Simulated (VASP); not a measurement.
# TlBr (Pm-3m) in VASP: settings compared, part 2 of 2

VASP 6.6.1.

### 4 Single point, revPBE+D3(BJ)

This run uses another cell than the first one, of 39.66 Å³/atom.

File INCAR:

```
PREC     = Accurate       # precision mode
ENCUT    = 500            # plane-wave cutoff, eV
EDIFF    = 1E-6           # SCF threshold, eV
ISMEAR   = -1             # smearing method
SIGMA    = 0.05           # smearing width, eV
LREAL    = F              # projectors in reciprocal space
LASPH    = T              # aspherical terms in the spheres
NELM     = 120            # most SCF steps
ALGO     = Normal         # electronic algorithm
ISIF     = 2              # what is computed and relaxed
LWAVE    = F              # write WAVECAR
LCHARG   = F              # write CHGCAR
GGA      = RE             # functional
IVDW     = 12             # dispersion correction
NBANDS   = 17             # bands
GGA_COMPAT= F
```

File KPOINTS:

```
Automatic mesh
0
Gamma
  7 7 7
```

File POSCAR:

```
TlBr
1.0
    4.2965393690      0.0000000000      0.0000000000
    0.0000000000      4.2965393690      0.0000000000
    0.0000000000      0.0000000000      4.2965393690
Tl Br
1 1
Direct
    0.0000000000      0.0000000000      0.0000000000
    0.5000000000      0.5000000000      0.5000000000
```

Potentials or basis: VASP PAW PBE potentials, release 64 (Tl_d, Br).

The run is started by

```bash
cat potpaw_PBE.64/Tl_d/POTCAR potpaw_PBE.64/Br/POTCAR > POTCAR
mpirun -np 1 vasp_std > vasp.out
```

OUTCAR:

```text
PREC = Accurate
   ENCUT = 500
   EDIFF = 1E-6
   ISMEAR = -1
   LREAL = F
   LASPH = T
   NELM = 120
   ISIF = 2
   GGA = RE
   IVDW = 12
 IVDW          = 12

 ion  position               nearest neighbor table
   1  0.000  0.000  0.000-
   2  0.500  0.500  0.500-

  LATTYP: Found a simple cubic cell.
 ALAT       =     4.2965393690

  Lattice vectors:

 A1 = (   4.2965393690,   0.0000000000,   0.0000000000)
 A2 = (   0.0000000000,   4.2965393690,   0.0000000000)
 A3 = (   0.0000000000,   0.0000000000,   4.2965393690)

Analysis of symmetry for initial positions (statically):
=====================================================================
 Subroutine PRICEL returns:
 Original cell was already a primitive cell.

 Routine SETGRP: Setting up the symmetry group for a
 simple cubic supercell.

 Subroutine GETGRP returns: Found 48 space group operations
 (whereof 48 operations were pure point group operations)
 out of a pool of 48 trial point group operations.

The static configuration has the point symmetry O_h .

Analysis of symmetry for dynamics (positions and initial velocities):
=====================================================================
 Subroutine PRICEL returns:
 Original cell was already a primitive cell.

 Routine SETGRP: Setting up the symmetry group for a
 simple cubic supercell.

 Subroutine GETGRP returns: Found 48 space group operations
 (whereof 48 operations were pure point group operations)
 out of a pool of 48 trial point group operations.

The dynamic configuration has the point symmetry O_h .

 Subroutine INISYM returns: Found 48 space group operations
 (whereof 48 operations are pure point group operations),
 and found     1 'primitive' translations

----------------------------------------------------------------------------------------

                                     Primitive cell

  volume of cell :      79.3152

  direct lattice vectors                    reciprocal lattice vectors
     4.296539369  0.000000000  0.000000000     0.232745453  0.000000000  0.000000000
     0.000000000  4.296539369  0.000000000     0.000000000  0.232745453  0.000000000
     0.000000000  0.000000000  4.296539369     0.000000000  0.000000000  0.232745453

  length of vectors
     4.296539369  4.296539369  4.296539369     0.232745453  0.232745453  0.232745453

  position of ions in fractional coordinates (direct lattice)
     0.000000000  0.000000000  0.000000000
     0.500000000  0.500000000  0.500000000

  ion indices of the primitive-cell ions
   primitive index   ion index
                 1           1
                 2           2

----------------------------------------------------------------------------------------

 KPOINTS: Automatic mesh

Automatic generation of k-mesh.
 Grid dimensions read from file:
 generate k-points for:    7    7    7

 Generating k-lattice:

  Cartesian coordinates                     Fractional coordinates (reciprocal lattice)
     0.033249350  0.000000000  0.000000000     0.142857143  0.000000000  0.000000000
     0.000000000  0.033249350  0.000000000     0.000000000  0.142857143  0.000000000
     0.000000000  0.000000000  0.033249350     0.000000000  0.000000000  0.142857143

  Length of vectors
     0.033249350  0.033249350  0.033249350

  Shift w.r.t. Gamma in fractional coordinates (k-lattice)
     0.000000000  0.000000000  0.000000000

 Subroutine IBZKPT returns following result:
 ===========================================

 Found     20 irreducible k-points:

 Following reciprocal coordinates:
            Coordinates               Weight
  0.000000  0.000000  0.000000      1.000000
  0.142857  0.000000  0.000000      6.000000
  0.285714  0.000000  0.000000      6.000000
  0.428571  0.000000  0.000000      6.000000
  0.142857  0.142857  0.000000     12.000000
  0.285714  0.142857  0.000000     24.000000
[... 12 lines left out ...]
  0.428571  0.428571  0.285714     24.000000
  0.428571  0.428571  0.428571      8.000000
   k-points           NKPTS =     20   k-points in BZ     NKDIM =     20   number of bands    NBANDS=     17
   number of dos      NEDOS =    301   number of ions     NIONS =      2
   total plane-waves  NPLWV =  32768
   dimension x,y,z NGX =    32 NGY =   32 NGZ =   32
   dimension x,y,z NGXF=    64 NGYF=   64 NGZF=   64
   ions per type =               1   1
   NGX,Y,Z   is equivalent  to a cutoff of  12.38, 12.38, 12.38 a.u.
   NGXF,Y,Z  is equivalent  to a cutoff of  24.76, 24.76, 24.76 a.u.
 SYSTEM =  unknown system
   PREC   = accura    normal or accurate (medium, high low for compatibility)
   ISTART =      0    job   : 0-new  1-cont  2-samecut
   ICHARG =      2    charge: 1-file 2-atom 10-const
   ISPIN  =      1    spin polarized calculation?
   LNONCOLLINEAR =      F non collinear calculations
   LSORBIT =      F    spin-orbit coupling
   LASPH  =      T    aspherical Exc in radial PAW
   ENCUT  =  500.0 eV  36.75 Ry    6.06 a.u.   7.83  7.83  7.83*2*pi/ulx,y,z
   NELM   =    120;   NELMIN=  2; NELMDL= -5     # of ELM steps
   EDIFF  = 0.1E-05   stopping-criterion for ELM
   LREAL  =      F    real-space projection
[... 7 lines left out ...]
   TEBEG  =    0.0;   TEEND  =   0.0 temperature during run
   PSTRESS=    0.0 pullay stress
   NELECT =      20.0000    total number of electrons
   NUPDOWN=      -1.0000    fix difference up-down
   EMIN   =  10.00;   EMAX   =-10.00  energy-range for DOS
   EFERMI =   0.00;   METHOD = LEGACY
   ISMEAR =    -1;   SIGMA  =   0.05  broadening in eV -4-tet -1-fermi 0-gaus
   EFERMI_NEDOS =   21; number of points for ismear=-14 and -15
   IALGO  =     38    algorithm
   IMIX   =      4    mixing-type and parameters
     AMIX     =   0.40;   BMIX     =  1.00
     AMIX_MAG =   1.60;   BMIX_MAG =  1.00
  volume/ion in A,a.u.               =      39.66       267.62
  Fermi-wavevector in a.u.,A,eV,Ry     =   1.034267  1.954481 14.554266  1.069708
  Thomas-Fermi vector in A             =   2.168554
   LORBIT       =      0    0 simple, 1 ext, 2 COOP (PROOUT), +10 PAW based schemes
   GGA     = RE    functional components
   LHFCALC =     F    Hartree Fock is set to
   AEXX    =    0.0000 exact exchange contribution
   IVDW    =    12    specifies the selected vdW correction
   LEPSILON=     F    determine dielectric tensor
   LRPA    =     F    only Hartree local field effects (RPA)
 non-spin polarized calculation
  energy-cutoff  :      500.00
  volume of cell :       79.32
 maximum number of plane-waves:      2030
 NGX is ok and might be reduce to    32
   NGX = 15   NGY = 15   NGZ = 15

 number of electron      20.0000004 magnetization

 Free energy of the ion-electron system (eV)
  ---------------------------------------------------
  ext. energy  EPLUGINS =         0.00000000
  ---------------------------------------------------
  free energy    TOTEN  =        -5.03036471 eV

  energy without entropy =       -5.03036471  energy(sigma->0) =       -5.03036471

 E-fermi :   1.5229     XC(G=0):  -7.7093

 val. band max:        0.3819835953   @ k =   0.1429   0.1429   0.1429
 cond. band min:       3.0124338415   @ k =   0.4286   0.0000   0.0000
 fundamental gap:      2.6304502462
 Fermi energy:         1.5229493331

 k-point     1 :       0.0000    0.0000    0.0000
  band No.  band energies     occupation
      1     -12.2077      2.00000
      2      -9.5453      2.00000
      3      -9.5453      2.00000
      4      -9.4566      2.00000
      5      -9.4566      2.00000
      6      -9.4566      2.00000
[... 9 lines left out ...]
     16       9.7801      0.00000
     17      13.4510      0.00000

 k-point     2 :       0.1429    0.0000    0.0000
  band No.  band energies     occupation
      1     -12.1883      2.00000
      2      -9.5447      2.00000
      3      -9.5333      2.00000
      4      -9.4610      2.00000
      5      -9.4610      2.00000
      6      -9.4562      2.00000
[... 9 lines left out ...]
     16      10.8031      0.00000
     17      13.1858      0.00000
[... 341 lines left out ...]
 k-point    20 :       0.4286    0.4286    0.4286
  band No.  band energies     occupation
      1     -11.9714      2.00000
      2      -9.5041      2.00000
      3      -9.5041      2.00000
      4      -9.4975      2.00000
      5      -9.4457      2.00000
      6      -9.4457      2.00000
[... 9 lines left out ...]
     16      11.8579      0.00000
     17      15.2535      0.00000

------------------------ aborting loop because EDIFF is reached ----------------------------------------

 Edisp (eV)   -1.14289

 E8    (eV) :    -0.8348

  FORCE on cell =-STRESS in cart. coord.  units (eV):
  Direction    XX          YY          ZZ          XY          YZ          ZX
  --------------------------------------------------------------------------------------
  -------------------------------------------------------------------------------------
  Total      -0.01325    -0.01325    -0.01325    -0.00000     0.00000     0.00000
  in kB      -0.26762    -0.26762    -0.26762    -0.00000     0.00000     0.00000
  external pressure =       -0.27 kB  Pullay stress =        0.00 kB

 VOLUME and BASIS-vectors are now :
 -----------------------------------------------------------------------------
  energy-cutoff  :      500.00
  volume of cell :       79.32
      direct lattice vectors                 reciprocal lattice vectors
     4.296539369  0.000000000  0.000000000     0.232745453  0.000000000  0.000000000
     0.000000000  4.296539369  0.000000000     0.000000000  0.232745453  0.000000000
     0.000000000  0.000000000  4.296539369     0.000000000  0.000000000  0.232745453

 POSITION                                       TOTAL-FORCE (eV/Angst)
 -----------------------------------------------------------------------------------
      0.00000      0.00000      0.00000         0.000000      0.000000      0.000000
      2.14827      2.14827      2.14827         0.000000      0.000000      0.000000
 -----------------------------------------------------------------------------------
    total drift:                                0.000000      0.000000     -0.000000

  FREE ENERGIE OF THE ION-ELECTRON SYSTEM (eV)
  ---------------------------------------------------
  free  energy   TOTEN  =        -6.1732544741 eV

  energy  without entropy=       -6.1732544741  energy(sigma->0) =       -6.17325447
```

It took 24 s on 1 thread of Intel Xeon 8259CL, shared host; peak memory 0.19 GiB.

What came out:

| Item | Value |
| --- | --- |
| Free energy | -6.1733 eV |
| Pressure | 0.0 GPa |
| Band gap on the k mesh | 2.63 eV (least direct gap 2.67 eV) |
| Dispersion energy per atom | -0.571 eV |

Caveat: the PAW data sets were made with another functional, which shifts forces and pressure a little; spin-orbit coupling is left out, which moves the levels of the heavy elements; an odd mesh through Γ misses points on the zone boundary, where band edges can lie.

### 5 Relaxation of cell and atoms, revPBE+D3(BJ)

This run uses another cell than the first one, of 31.52 Å³/atom.

File INCAR:

```
ALGO = Normal ; EDIFF = 1E-7
EDIFFG = -0.005 ; ENCUT = 500
GGA = RE ; GGA_COMPAT = False
IBRION = 2 ; ISIF = 3
ISMEAR = -1 ; IVDW = 12
LASPH = True ; LCHARG = False
LREAL = False ; LWAVE = False
NELM = 120 ; NELMIN = 4
NSW = 80 ; PREC = Accurate
SIGMA = 0.05
```

File KPOINTS:

```
k-points
0
Gamma
  7 7 7
```

File POSCAR:

```
TlBr
1.0
    3.9800000000      0.0000000000      0.0000000000
    0.0000000000      3.9800000000      0.0000000000
    0.0000000000      0.0000000000      3.9800000000
Tl Br
1 1
Direct
    0.0000000000      0.0000000000      0.0000000000
    0.5000000000      0.5000000000      0.5000000000
```

The run is started by

```bash
cat potpaw_PBE.64/Tl_d/POTCAR potpaw_PBE.64/Br/POTCAR > POTCAR
mpirun -np 1 vasp_std > vasp.out
```

It took 2.6 min on 1 thread of Intel Xeon 8259CL, shared host; peak memory 0.19 GiB.

Results (log left out):

```
Free energy                           : -6.0910 eV
Relaxed volume                        : 34.53 Å³/atom
Relaxed cell                          : a = 4.103 Å, b = 4.103 Å, c = 4.103 Å, α = 90.00°, β = 90.00°, γ = 90.00°
Space group after relaxing (to 0.1 Å) : Pm-3m (No. 221)
Energy gained by relaxing             : 40.6 meV/atom
Ionic steps                           : 9
Pressure after relaxing               : 0.0 GPa
Band gap on the k mesh                : 2.53 eV
Dispersion energy per atom            : -0.520 eV
```

Step by step:
```
step  energy change (eV)  largest force (eV/Å)  pressure (GPa)  volume (Å³)
   1              0.0000                0.0000            0.39        63.04
   2             -0.0018                0.0000            0.47        63.75
   3             -0.0242                0.0000            3.64        65.91
   4             -0.0759                0.0000           -1.03        70.37
   5             -0.0809                0.0000           -0.32        69.32
   6             -0.0810                0.0000            0.26        68.90
   7             -0.0812                0.0000           -0.03        69.09
   8             -0.0811                0.0000            0.23        68.92
   9             -0.0812                0.0000            0.00        69.07
```

Final structure:
```yaml
crystal:
  lattice:
    - [4.10288, 0.00000, 0.00000]
    - [0.00000, 4.10288, 0.00000]
    - [0.00000, 0.00000, 4.10288]
  atoms:
    - { symbol: Tl, position: [0.00000, 0.00000, 0.00000] }
    - { symbol: Br, position: [0.50000, 0.50000, 0.50000] }
```

Levels at points of the mesh, in eV from the valence-band top:
```tsv
k point	band 7	band 8	band 9	band 10	band 11	band 12	band 13	band 14
(0.00, 0.00, 0.00)	-4.28	-0.81	-0.81	-0.81	7.09	7.09	7.09	7.48
```

Caveat: the PAW data sets were made with another functional, which shifts forces and pressure a little; spin-orbit coupling is left out, which moves the levels of the heavy elements; an odd mesh through Γ misses points on the zone boundary, where band edges can lie.

### 6 Overview

```tsv
task	level	cell	gap on the mesh (eV)	pressure (GPa)
single point	revPBE+D4	a = 4.139 Å, 2 atoms	2.56	0.0
single point	RPBE	a = 4.198 Å, 2 atoms	2.65	0.0
single point	revPBE+D3(BJ)	a = 4.297 Å, 2 atoms	2.63	0.0
relaxation of cell and atoms	revPBE+D3(BJ)	relaxed from a = 3.980 Å, 2 atoms	2.53	0.0
```

Alike in all rows: potentials or basis VASP PAW PBE potentials, release 64 (Tl_d, Br); no spin polarisation; k mesh 7 × 7 × 7; cutoff (eV) 500; smearing fermi-dirac 0.05 eV.

Caveats: the PAW data sets were made with another functional, which shifts forces and pressure a little; spin-orbit coupling is left out, which moves the levels of the heavy elements; an odd mesh through Γ misses points on the zone boundary, where band edges can lie.

Absolute energies hang on the potentials; compare differences alone.
